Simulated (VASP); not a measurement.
SiO2: single point with PBE

SiO2:

```
CELL_PARAMETERS angstrom
-2.51041 4.34816 5.50927
5.02082 0.00000 5.50927
2.51041 4.34816 0.00000
ATOMIC_POSITIONS crystal
Si 0.40490 0.92843 0.07157
Si 0.90490 0.42843 0.57157
Si 0.00000 0.00000 0.52353
Si 0.50000 0.50000 0.02353
Si 0.09510 0.57157 0.90490
Si 0.59510 0.07157 0.40490
O 0.06220 0.47665 0.68193
O 0.56220 0.97665 0.18193
O 0.06402 0.80816 0.77740
O 0.56402 0.30816 0.27740
O 0.18205 0.02347 0.23239
O 0.68205 0.52347 0.73239
O 0.31795 0.47653 0.93791
O 0.81795 0.97653 0.43791
O 0.43598 0.69184 0.14958
O 0.93598 0.19184 0.64958
O 0.43780 0.02335 0.72078
O 0.93780 0.52335 0.22078
```

| Quantity | Value |
| --- | --- |
| Program | VASP 6.6.1 |
| Task | single point |
| Functional | PBE |
| Potentials or basis | VASP PAW PBE potentials, release 64 (Si, O) |
| Cutoff | 600 eV |
| k mesh | 1 × 1 × 2 |
| Occupations | fermi-dirac, width 0.01 eV |
| Spin | no spin polarisation |

The pressure is -0.4 GPa, the largest force is 0.111 eV/Å and the band gap on the k mesh is 5.82 eV.

Forces in eV/Å, atoms in the order of the input:
```
Si  -0.001  0.030 -0.001
Si  -0.001  0.030 -0.001
Si   0.019 -0.011 -0.007
Si   0.019 -0.011 -0.007
Si  -0.048 -0.019  0.019
Si  -0.048 -0.019  0.019
O   -0.018 -0.010  0.002
O   -0.017 -0.010  0.002
O   -0.019  0.034  0.017
O   -0.019  0.034  0.017
O   -0.033  0.007 -0.023
O   -0.033  0.007 -0.023
O    0.098  0.036  0.005
O    0.098  0.036  0.005
O   -0.006 -0.110 -0.011
O   -0.006 -0.110 -0.011
O    0.006  0.044 -0.001
O    0.006  0.044 -0.001
```

Stress tensor (GPa, compression positive):
```
-0.46  0.02 -0.07
 0.02 -0.45 -0.03
-0.07 -0.03 -0.31
```

Levels at points of the mesh, in eV from the valence-band top:
```csv
k point,band 44,band 45,band 46,band 47,band 48,band 49,band 50,band 51,band 52,band 53
"(0.00, 0.00, 0.00)",-0.45,-0.36,-0.19,-0.19,-0.06,5.82,8.53,9.09,9.22,9.22
"(0.00, 0.00, 0.50)",-0.52,-0.28,-0.28,0.00,0.00,8.11,8.11,9.10,9.10,9.46
```

Wall time 43 s on 1 thread of Intel Xeon 8481C, on a shared host, peak memory 0.36 GiB.

Caveat: the k points lie up to 0.92 Å⁻¹ apart. A k mesh can miss the band edges.
